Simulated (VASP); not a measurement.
Write the native input for VASP 6.6.1 that does the following.

| Property | Result |
| --- | --- |
| Task | single point |
| Functional | r2SCAN |
| Potentials or basis | VASP PAW PBE potentials, release 64 (Si) |
| Cutoff | 520 eV |
| k mesh | 20 × 20 × 20 |
| Occupations | gaussian, width 0.15 eV |
| Spin | no spin polarisation |
| Dipole correction | no |
| Further INCAR settings | ALGO = Normal; EDIFF = 1e-07; NBANDS = 11 |

Si:

```xyz
2
Lattice="-2.2528 2.3714 1.3293 2.2528 -2.3714 1.3293 2.2528 2.3714 -1.3293" Properties=species:S:1:pos:R:3 pbc="T T T"
Si    2.2528    0.0000    0.6646
Si    0.0000    0.0000    1.3293
```

This cell differs from its parent crystal: strain -0.0500 x Voigt [1, 0, 0, 0, 0, 0].

The input as run:

POSCAR

```
Si
1.0
   -2.2528036893      2.3713723045      1.3292653899
    2.2528036893     -2.3713723045      1.3292653899
    2.2528036893      2.3713723045     -1.3292653899
Si
2
Direct
    0.2500000000      0.7500000000      0.5000000000
    0.5000000000      0.5000000000      0.0000000000
```

INCAR.step1

```
SYSTEM = Si
ALGO = Normal
EDIFF = 1E-4
ENCUT = 520
GGA = PE
ISMEAR = 0
LASPH = .True.
LCHARG = .False.
LREAL = .False.
LWAVE = .True.
NBANDS = 11
NELM = 80
PREC = Accurate
SIGMA = 0.15
```

INCAR.step2

```
SYSTEM = Si
ALGO = Normal
EDIFF = 1E-7
ENCUT = 520
ISIF = 2
ISMEAR = 0
ISTART = 1
LASPH = .True.
LCHARG = .False.
LMIXTAU = .True.
LREAL = .False.
LWAVE = .False.
METAGGA = R2SCAN
NBANDS = 11
NELM = 80
PREC = Accurate
SIGMA = 0.15
```

KPOINTS

```
k-points
0
Gamma
  20 20 20
  0 0 0
```

Potentials or basis: VASP PAW PBE potentials, release 64 (Si).

Command:

```console
$ cat potpaw_PBE.64/Si/POTCAR > POTCAR
$ cp INCAR.step1 INCAR
$ mpirun -np 1 vasp_std > vasp.out
$ cp INCAR.step2 INCAR
$ mpirun -np 1 vasp_std > vasp.out
```

It gave:

The pressure is 10.6 GPa and the largest force is 0.296 eV/Å. The band gap on the k mesh is zero (bands 4 and 5 overlap by 8.16 eV).

Caveat: the cell differs from its parent crystal (strain -0.0500 x Voigt [1, 0, 0, 0, 0, 0]); the stress differs along the axes, from 6 to 20 GPa; the PAW data sets were made with another functional, which shifts forces and pressure a little.

Run time: 17 min on 1 thread of AMD EPYC 9R45 96-Core Processor (Zen 5) (shared host), peak memory 0.36 GiB.
